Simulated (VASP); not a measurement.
Set up this calculation in VASP 6.6.1, as the native input.

```yaml
Task: single point
Functional: LDA
Potentials_or_basis: VASP PAW LDA potentials, release 64 (Ni)
Cutoff: 600 eV
k_mesh: 13 × 13 × 13
Occupations: fermi-dirac, width 0.01 eV
Spin: collinear spin, ferromagnetic start
Starting_moments: "[2.0] μB"
Dipole_correction: no
Further_INCAR_settings: ALGO = Normal; EDIFF = 1e-06; NBANDS = 15
```

The structure of Ni lies in POSCAR:

```
Ni
1.0
    0.0000000000      1.7728000000      1.7728000000
    1.7728000000      0.0000000000      1.7728000000
    1.7728000000      1.7728000000      0.0000000000
Ni
1
Direct
    0.0000000000      0.0000000000      0.0000000000
```

One way to write it, as run:

INCAR

```
SYSTEM = Ni
ALGO = Normal
EDIFF = 1E-6
ENCUT = 600
GGA = CA
GGA_COMPAT = .False.
ISIF = 2
ISMEAR = -1
ISPIN = 2
LASPH = .True.
LCHARG = .True.
LELF = .True.
LMAXMIX = 4
LORBIT = 11
LREAL = .False.
LVHAR = .True.
LWAVE = .False.
MAGMOM = 2
NBANDS = 15
NELM = 200
PREC = Accurate
SIGMA = 0.01
```

KPOINTS

```
k-points
0
Gamma
  13 13 13
  0 0 0
```

Potentials or basis: VASP PAW LDA potentials, release 64 (Ni).

The run is started by

```bash
$ cat potpaw_LDA.64/Ni/POTCAR > POTCAR
$ mpirun -np 1 vasp_std > vasp.out
```

Results of the run:

The pressure is -20.8 GPa. The net moment is 0.61 μB per cell and the site moments are Ni +0.62 μB. The valence electrons inside the program's atomic spheres are Ni 9.28.

Caveat: the cell stands under tension.

Run time: 22 s on 1 thread of Intel Xeon 8481C, on a shared host, peak memory 0.14 GiB.
